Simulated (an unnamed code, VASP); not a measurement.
## Two plane-wave programs on NaW

```
Na W
1.0
     2.61076    0.00000    0.00000
     0.00000    2.61076    0.00000
     0.00000    0.00000    5.96691
Na W
1 1
Direct
  0.50000 0.50000 0.00000
  0.50000 0.50000 0.50000
```

Alike in both runs: functional PBE; k mesh 22 × 22 × 10; occupations gaussian, width 0.1 eV; no spin polarisation.

The unnamed code relaxed the structure, and its values are those at the end. VASP's run is a single point on that final structure, the one shown.

```csv
,VASP,unnamed code
version,VASP 6.6.1,unnamed code
potentials or method,"VASP PAW PBE potentials, release 64 (Na_pv, W_sv)","scalar-relativistic, plane waves, PAW"
plane-wave cutoff (eV),520,420
valence electrons in the cell,21,23
```

```tsv
	VASP	unnamed code	unnamed code less VASP
gap on the k mesh at the Fermi level (eV)	none	none	-
pressure (GPa)	0.2	0.0	-0.22
```

A gap of «none» marks a metal or a gap that the smearing closes. With one functional, cell and mesh, what is left measures potentials, basis and numerics. VASP's potentials hold 21 valence electrons a cell and the unnamed code's 23, so a difference there can come from the potentials and not from the codes.

Spin-orbit coupling is off throughout.

Time and hardware:

|  | unnamed code | VASP |
| --- | --- | --- |
| wall time | 60 s | not given |
| run on | 1 thread | 1 core |
| processor | Arm Neoverse V2 | Intel Xeon 6975P-C (Granite Rapids) |
| launch command | `dft run input.yaml --threads 1 --pin off --max-ram 2560MiB --backend cpu --events-out ev --progress --plain --runs-dir out` | `mpirun -np 1 vasp_std > vasp.out` |

Each run was timed once on a host shared with other jobs, which can slow it. The unnamed code's time covers its whole relaxation, of 5 steps. The unnamed code was a development build. These times show the scale of the cost.
